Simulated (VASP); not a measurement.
Crystal: CdHg2Se3.

```
Cd Hg Se
1.0
     4.41414    0.00000    0.00000
    -2.20707    3.82276    0.00000
     0.00000    0.00000   10.79390
Cd Hg Se
1 2 3
Direct
  0.00000 0.00000 0.00090
  0.66667 0.33333 0.66757
  0.33333 0.66667 0.33222
  0.00000 0.00000 0.75167
  0.66667 0.33333 0.41683
  0.33333 0.66667 0.08081
```

Base run:

```yaml
Program: VASP 6.6.1
Functional: PBE
Potentials_or_basis: VASP PAW PBE potentials, release 64 (Cd, Hg, Se)
Cutoff: 500 eV
k_mesh: 12 × 12 × 4
Occupations: gaussian, width 0.1 eV
Spin: no spin polarisation
```

Its results: band gap on the k mesh zero (filled and empty bands touch); pressure 0.2 GPa.

**Question.** The run is repeated on the same cell with these changes: functional from PBE to LDA; potentials or basis from VASP PAW PBE potentials, release 64 (Cd, Hg, Se) to VASP PAW LDA potentials, release 64 (Cd, Hg, Se). What comes out?

**Answer.** Band gap on the k mesh zero (filled and empty bands touch); pressure -4.0 GPa.

Caveats: semilocal functionals underestimate gaps, and a narrow one can read as zero; spin-orbit coupling is left out, which moves the levels of the heavy elements; the cell stands under tension (at least some runs).

Wall times with 6 atoms in the input: LDA single point, 6.8 min; PBE single point, 7 min. They ran on one MPI rank of virtual AMD Turin. Launch command: `mpirun -np 1 vasp_std > vasp.out`. Each time covers all that its run computed. The hosts were shared, so the times are rough.
